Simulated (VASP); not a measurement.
# Si20H9Cl in VASP: single point with PBE+D3(BJ)

Aim: the single point of Si20H9Cl with PBE+D3(BJ).

Everything below comes from runs of VASP 6.6.1. Logs are shortened: lines on timing, memory, paths and dates and some standing lists are left out, and cuts for length are marked.

## Step 1: The cell of the first run

The cell holds a slab with vacuum, 30 atoms: a = 7.679 Å, b = 7.679 Å, c = 19.256 Å, α = 90.00°, β = 90.00°, γ = 90.00°.

## Step 2: Single point, PBE+D3(BJ)

INCAR reads:

```
ALGO     = Normal         # electronic algorithm
EDIFF    = 1E-6           # SCF threshold, eV
ENCUT    = 400            # plane-wave cutoff, eV
GGA      = PE             # functional
GGA_COMPAT= False        
ISIF     = 2              # what is computed and relaxed
ISMEAR   = -1             # smearing method
IVDW     = 12             # dispersion correction
LASPH    = True           # aspherical terms in the spheres
LCHARG   = True           # write CHGCAR
LELF     = True           # ELF
LREAL    = False          # projectors in reciprocal space
LVHAR    = True         
LWAVE    = False          # write WAVECAR
NBANDS   = 69             # bands
NELM     = 120            # most SCF steps
NELMDL   = -8           
PREC     = Accurate       # precision mode
SIGMA    = 0.02           # smearing width, eV
```

KPOINTS reads:

```
k-points
0
Gamma
  1 1 1
```

POSCAR reads:

```
Si20H9Cl
1.0
    7.6791800000      0.0000000000      0.0000000000
    0.0000000000      7.6791800000      0.0000000000
    0.0000000000      0.0000000000     19.2555000000
H Si Cl
9 20 1
Direct
    0.4093926695      0.0000000000      0.0519332139
    0.0906086327      0.0000000000      0.0519332139
    0.9093939718      0.0000000000      0.0519332139
    0.5906099349      0.0000000000      0.0519332139
    0.4093926695      0.5000013022      0.0519332139
    0.0906086327      0.5000013022      0.0519332139
    0.9093939718      0.5000013022      0.0519332139
    0.5906099349      0.5000013022      0.0519332139
    0.7049059926      0.7465510640      0.4982680273
    0.2500006511      0.0000000000      0.0968814105
    0.7500019533      0.0000000000      0.0968814105
    0.2500006511      0.5000013022      0.0968814105
    0.7500019533      0.5000013022      0.0968814105
    0.2502220289      0.2498574067      0.1622705201
    0.7498196422      0.2498313622      0.1622341669
    0.2500527400      0.7540648871      0.1755082963
    0.7499759089      0.7541430205      0.1754979097
   -0.0001041778      0.2549881628      0.2275246034
    0.5000794356      0.2548188739      0.2276907896
    0.0000130222      0.7517078646      0.2455142687
    0.5000273467      0.7515646202      0.2455194620
    0.0003125334      0.0143765350      0.3009010413
    0.4997799244      0.0141030683      0.3010049077
    0.0000520889      0.4985818798      0.3048583522
    0.4999882800      0.4989074354      0.3048998987
    0.2501569178      0.0846053876      0.3577886838
    0.7498326644      0.0848658320      0.3570564254
    0.2502480734      0.3745321766      0.3332086936
    0.7497805755      0.3750530656      0.3333956532
    0.5399274402      0.7556926651      0.4885824829
```

Potentials or basis: VASP PAW PBE potentials, release 64 (H, Si, Cl).

Run with:

```bash
$ cat potpaw_PBE.64/H/POTCAR potpaw_PBE.64/Si/POTCAR potpaw_PBE.64/Cl/POTCAR > POTCAR
$ mpirun -np 1 vasp_gam > vasp.out
```

OUTCAR:

```text
EDIFF = 1E-6
   ENCUT = 400
   GGA = PE
   ISIF = 2
   ISMEAR = -1
   IVDW = 12
   LASPH = True
   LREAL = False
   NELM = 120
   NELMDL = -8
   PREC = Accurate
 IVDW          = 12

 ion  position               nearest neighbor table
   1  0.409  0.000  0.052-  10 1.50
   2  0.091  0.000  0.052-  10 1.50
   3  0.909  0.000  0.052-  11 1.50
   4  0.591  0.000  0.052-  11 1.50
   5  0.409  0.500  0.052-  12 1.50
   6  0.091  0.500  0.052-  12 1.50
   7  0.909  0.500  0.052-  13 1.50
   8  0.591  0.500  0.052-  13 1.50
   9  0.705  0.747  0.498-  30 1.28
  10  0.250  0.000  0.097-   1 1.50   2 1.50  14 2.29  16 2.42
  11  0.750  0.000  0.097-   4 1.50   3 1.50  15 2.29  17 2.42
  12  0.250  0.500  0.097-   5 1.50   6 1.50  14 2.30  16 2.47
  13  0.750  0.500  0.097-   8 1.50   7 1.50  15 2.30  17 2.47
  14  0.250  0.250  0.162-  10 2.29  19 2.30  12 2.30  18 2.30
  15  0.750  0.250  0.162-  11 2.29  19 2.30  18 2.30  13 2.30
  16  0.250  0.754  0.176-  21 2.35  20 2.35  10 2.42  12 2.47
  17  0.750  0.754  0.175-  21 2.35  20 2.35  11 2.42  13 2.47
  18  1.000  0.255  0.228-  15 2.30  14 2.30  22 2.33  24 2.39  28 2.95  29 2.95
  19  0.500  0.255  0.228-  15 2.30  14 2.30  23 2.33  25 2.39  28 2.94  29 2.94
  20  0.000  0.752  0.246-  24 2.25  22 2.28  16 2.35  17 2.35
  21  0.500  0.752  0.246-  25 2.25  23 2.28  17 2.35  16 2.35
  22  0.000  0.014  0.301-  27 2.27  26 2.27  20 2.28  18 2.33
  23  0.500  0.014  0.301-  27 2.27  26 2.27  21 2.28  19 2.33
  24  0.000  0.499  0.305-  29 2.21  28 2.21  20 2.25  18 2.39
  25  0.500  0.499  0.305-  29 2.21  28 2.21  21 2.25  19 2.39
  26  0.250  0.085  0.358-  23 2.27  22 2.27  28 2.28
  27  0.750  0.085  0.357-  23 2.27  22 2.27  29 2.27
  28  0.250  0.375  0.333-  25 2.21  24 2.21  26 2.28  19 2.94  18 2.95
  29  0.750  0.375  0.333-  25 2.21  24 2.21  27 2.27  19 2.94  18 2.95
  30  0.540  0.756  0.489-   9 1.28

  LATTYP: Found a simple tetragonal cell.
 ALAT       =     7.6791800000
 C/A-ratio  =     2.5074942898

  Lattice vectors:

 A1 = (   7.6791800000,   0.0000000000,   0.0000000000)
 A2 = (   0.0000000000,   7.6791800000,   0.0000000000)
 A3 = (   0.0000000000,   0.0000000000,  19.2555000000)

Analysis of symmetry for initial positions (statically):
=====================================================================
 Subroutine PRICEL returns:
 Original cell was already a primitive cell.

 Routine SETGRP: Setting up the symmetry group for a
 simple tetragonal supercell.

 Subroutine GETGRP returns: Found  1 space group operations
 (whereof  1 operations were pure point group operations)
 out of a pool of 16 trial point group operations.

The static configuration has the point symmetry C_1 .

[... 152 lines left out ...]
   POTIM  = 0.5000    time-step for ionic-motion
   TEBEG  =    0.0;   TEEND  =   0.0 temperature during run
   PSTRESS=    0.0 pullay stress
   NELECT =      96.0000    total number of electrons
   NUPDOWN=      -1.0000    fix difference up-down
   EMIN   =  10.00;   EMAX   =-10.00  energy-range for DOS
   EFERMI =   0.00;   METHOD = LEGACY
   ISMEAR =    -1;   SIGMA  =   0.02  broadening in eV -4-tet -1-fermi 0-gaus
   EFERMI_NEDOS =   21; number of points for ismear=-14 and -15
   IALGO  =     38    algorithm
   IMIX   =      4    mixing-type and parameters
     AMIX     =   0.40;   BMIX     =  1.00
     AMIX_MAG =   1.60;   BMIX_MAG =  1.00
  volume/ion in A,a.u.               =      37.85       255.42
  Fermi-wavevector in a.u.,A,eV,Ry     =   0.718517  1.357800  7.024236  0.516267
  Thomas-Fermi vector in A             =   1.807476
   LORBIT       =      0    0 simple, 1 ext, 2 COOP (PROOUT), +10 PAW based schemes
   GGA     = PE    functional components
   LHFCALC =     F    Hartree Fock is set to
   AEXX    =    0.0000 exact exchange contribution
   IVDW    =    12    specifies the selected vdW correction
   LEPSILON=     F    determine dielectric tensor
   LRPA    =     F    only Hartree local field effects (RPA)
 non-spin polarized calculation
  energy-cutoff  :      400.00
  volume of cell :     1135.49
 maximum number of plane-waves:     10304
 NGX is ok and might be reduce to    50

 number of electron      95.9999981 magnetization

 Free energy of the ion-electron system (eV)
  ---------------------------------------------------
  ext. energy  EPLUGINS =         0.00000000
  ---------------------------------------------------
  free energy    TOTEN  =      -127.64495167 eV

  energy without entropy =     -127.64495153  energy(sigma->0) =     -127.64495160

 E-fermi :  -0.6175     XC(G=0):  -4.4894

 val. band max:       -0.9389476573   @ k =   0.0000   0.0000   0.0000
 cond. band min:      -0.2965677390   @ k =   0.0000   0.0000   0.0000
 fundamental gap:      0.6423799183
 Fermi energy:        -0.6174853825

 k-point     1 :       0.0000    0.0000    0.0000
  band No.  band energies     occupation
      1     -17.5081      2.00000
      2     -12.6438      2.00000
      3     -11.0875      2.00000
      4     -10.7855      2.00000
      5     -10.4640      2.00000
      6     -10.2690      2.00000
[... 52 lines left out ...]
     59       1.9592      0.00000
     60       2.2131      0.00000
 [bands above 60 left out]

------------------------ aborting loop because EDIFF is reached ----------------------------------------

 Edisp (eV)   -5.31152

 E8    (eV) :    -2.2106

  FORCE on cell =-STRESS in cart. coord.  units (eV):
  Direction    XX          YY          ZZ          XY          YZ          ZX
  --------------------------------------------------------------------------------------
  -------------------------------------------------------------------------------------
  Total      52.44447     9.09126    -4.93583     0.05808    -3.89034    -0.00028
  in kB      73.99900    12.82774    -6.96444     0.08196    -5.48926    -0.00040
  external pressure =       26.62 kB  Pullay stress =        0.00 kB

 VOLUME and BASIS-vectors are now :
 -----------------------------------------------------------------------------
  energy-cutoff  :      400.00
  volume of cell :     1135.49
      direct lattice vectors                 reciprocal lattice vectors
     7.679180000  0.000000000  0.000000000     0.130222237  0.000000000  0.000000000
     0.000000000  7.679180000  0.000000000     0.000000000  0.130222237  0.000000000
     0.000000000  0.000000000 19.255500000     0.000000000  0.000000000  0.051933214

 POSITION                                       TOTAL-FORCE (eV/Angst)
 -----------------------------------------------------------------------------------
      3.14380      0.00000      1.00000        -0.885085     -0.120712      0.141700
      0.69580      0.00000      1.00000         0.883620     -0.121984      0.140591
      6.98340      0.00000      1.00000        -0.883882     -0.122067      0.139631
      4.53540      0.00000      1.00000         0.885671     -0.121441      0.140143
      3.14380      3.83960      1.00000        -1.004503      0.154456      0.122773
      0.69580      3.83960      1.00000         1.002237      0.153581      0.122873
[... 22 lines left out ...]
      5.75770      2.88010      6.41970        -0.005909     -0.912082      0.038882
      4.14620      5.80310      9.40790        -0.128842     -0.006690     -0.084208
 -----------------------------------------------------------------------------------
    total drift:                                0.000118     -0.000341      0.000872

  FREE ENERGIE OF THE ION-ELECTRON SYSTEM (eV)
  ---------------------------------------------------
  free  energy   TOTEN  =      -132.9564751824 eV

  energy  without entropy=     -132.9564750352  energy(sigma->0) =     -132.95647511
```

OSZICAR:

```text
N       E                     dE             d eps       ncg     rms          rms(c)
DAV:   1     0.496023494979E+03    0.49602E+03   -0.32524E+04   138   0.896E+02
DAV:   2    -0.774088192065E+02   -0.57343E+03   -0.53591E+03   172   0.183E+02
DAV:   3    -0.132642642844E+03   -0.55234E+02   -0.54204E+02   180   0.561E+01
[... 21 lines left out ...]
DAV:  25    -0.127644932744E+03   -0.18718E-04   -0.79187E-07   132   0.150E-03    0.712E-04
DAV:  26    -0.127644948682E+03   -0.15939E-04   -0.97172E-07   140   0.140E-03    0.593E-04
DAV:  27    -0.127644950199E+03   -0.15163E-05   -0.60817E-08   108   0.553E-04    0.164E-04
DAV:  28    -0.127644951581E+03   -0.13822E-05   -0.12816E-07   116   0.517E-04    0.179E-04
DAV:  29    -0.127644951673E+03   -0.91849E-07   -0.17679E-08   100   0.265E-04
   1 F= -.13295648E+03 E0= -.13295648E+03  d E =-.147104E-06
```

stdout:

```text
POSCAR found type information on POSCAR H SiCl
 POSCAR found :  3 types and      30 ions
 scaLAPACK will be used
 -----------------------------------------------------------------------------
|                                                                             |
|                                                                             |
|     You have a (more or less) 'large supercell' and for larger cells it     |
|     might be more efficient to use real-space projection operators.         |
|     Therefore, try LREAL= Auto in the INCAR file.                           |
|     Mind: For very accurate calculation, you might also keep the            |
|     reciprocal projection scheme (i.e. LREAL=.FALSE.).                      |
|                                                                             |
 -----------------------------------------------------------------------------

 LDA part: xc-table for (Slater+PW92), standard interpolation
 POSCAR, INCAR and KPOINTS ok, starting setup
 FFT: planning ... GRIDC
 FFT: planning ... GRID_SOFT
 FFT: planning ... GRID
 WAVECAR not read
 entering main loop
```

It took 3.2 min on 1 thread of Intel Xeon 8481C, shared host; peak memory 0.65 GiB.

Results:

```yaml
Free_energy: -132.9565 eV
Largest_force: 1.024 eV/Å
Dispersion_energy_per_atom: -0.177 eV
```

Forces on the atoms (eV/Å):
```
H   -0.885 -0.121  0.142
H    0.884 -0.122  0.141
H   -0.884 -0.122  0.140
H    0.886 -0.121  0.140
H   -1.005  0.154  0.123
H    1.002  0.154  0.123
H   -1.002  0.156  0.121
H    1.004  0.156  0.122
H    0.123  0.004  0.007
Si  -0.001 -0.351  0.268
Si   0.000 -0.351  0.263
Si   0.000  0.644  0.170
Si   0.001  0.642  0.167
Si   0.006  0.295  0.286
Si  -0.005  0.302  0.277
Si  -0.003 -0.486 -0.758
Si   0.003 -0.486 -0.755
Si  -0.004  0.079 -0.056
Si   0.004  0.082 -0.068
Si   0.002  0.425 -0.848
Si  -0.001  0.454 -0.843
Si   0.011  0.033  0.302
Si  -0.016  0.033  0.291
Si  -0.001 -0.090 -0.007
Si   0.004 -0.108  0.023
Si   0.006  0.271  0.117
Si  -0.001  0.299  0.110
Si   0.006 -0.908  0.049
Si  -0.006 -0.912  0.039
Cl  -0.129 -0.007 -0.084
```

Levels at points of the mesh, in eV from the Fermi level:
```
           k point  band 44  band 45  band 46  band 47  band 48  band 49  band 50  band 51  band 52  band 53
(0.00, 0.00, 0.00)    -0.89    -0.80    -0.62    -0.39    -0.32     0.32     0.72     1.11     1.36     1.89
```

Caveat: the k points lie up to 0.82 Å⁻¹ apart, too coarse for converged energies, forces and pressures; there is no dipole correction, which matters where the two faces differ.
